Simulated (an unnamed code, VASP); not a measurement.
**KH2: VASP beside the unnamed code**

The input INCAR:

```
SYSTEM = KH2
  PREC = Accurate
  ENCUT = 600
  EDIFF = 1E-7
  ISMEAR = 0
  SIGMA = 0.1
  LREAL = .False.
  LASPH = .True.
  NELM = 100
  ALGO = Normal
  ISIF = 3
  LWAVE = .False.
  LCHARG = .False.
  GGA = PE
  IBRION = 2
  NSW = 90
  EDIFFG = -0.04
```

Contents of KPOINTS:

```
regular mesh
0
Gamma
  6 6 6
  0 0 0
```

POSCAR

```
KH2
1.0
    1.6896148775      0.9754996044      5.1030691554
   -1.6896148775      0.9754996044      5.1030691554
    0.0000000000     -1.9509992087      5.1030691554
K H
1 2
Direct
    0.0000000000      0.0000000000      0.0000000000
    0.7500000000      0.7500000000      0.7500000000
    0.2500000000      0.2500000000      0.2500000000
```

Input for the unnamed code:

```yaml
crystal:
  lattice:
    - [1.6896148775, 0.9754996044, 5.1030691554]
    - [-1.6896148775, 0.9754996044, 5.1030691554]
    - [0.0, -1.9509992087, 5.1030691554]
  atoms:
    - { symbol: K, position: [0.0, 0.0, 0.0] }
    - { symbol: H, position: [0.75, 0.75, 0.75] }
    - { symbol: H, position: [0.25, 0.25, 0.25] }
basis:
  ecutwfc: 420
kpoints:
  mp_grid: { grid: [6, 6, 6] }
hamiltonian:
  xc: pbe
scf:
  occupations: { method: gaussian, width: 0.1 }
  lower_state_search: "off"
output:
  forces: true
  stress: true
  eigenvalues: true
relax:
  adjacent_minimum: "off"
  f_tol: 0.04
  max_steps: 70
  cell: { stress_tol: 0.4 }
```

Alike in both runs: task relaxation of cell and atoms; functional PBE; k mesh 6 × 6 × 6; occupations gaussian, width 0.1 eV; no spin polarisation.

|  | VASP | unnamed code |
| --- | --- | --- |
| version | VASP 6.6.1 | unnamed code |
| potentials or method | VASP PAW PBE potentials, release 64 (K_sv, H) | scalar-relativistic, plane waves, PAW |
| plane-wave cutoff (eV) | 600 | 420 |
| valence electrons in the cell | 11 | 11 |

|  | VASP | unnamed code | unnamed code less VASP |
| --- | --- | --- | --- |
| gap on the k mesh at the Fermi level, each at its own relaxed structure (eV) | none | none | - |
| relaxed volume (Å³/atom) | 18.01 | 18.07 | +0.058 |
| relaxed length of the cell vector where the two differ most in proportion (Å) | 4.769 | 4.759 | -0.0095 |

A gap of «none» marks a metal or a gap that the smearing closes.

The k mesh is coarse, so the values compare programs but aren't converged.

Time and hardware:

|  | VASP | unnamed code |
| --- | --- | --- |
| wall time | not given | 13 s |
| run on | 1 core | 1 thread |
| processor | Intel Xeon 8259CL | Arm Neoverse V1 |
| launch command | `mpirun -np 1 vasp_std > vasp.out` | `dft run input.yaml --threads 1 --pin off --max-ram 2560MiB --backend cpu --events-out ev --progress --plain --runs-dir out` |

Each time is that of a single run on a host shared with other jobs, which can slow it. The unnamed code's time covers its whole relaxation, of 10 steps. The unnamed code was a development build. These times show the scale of the cost.
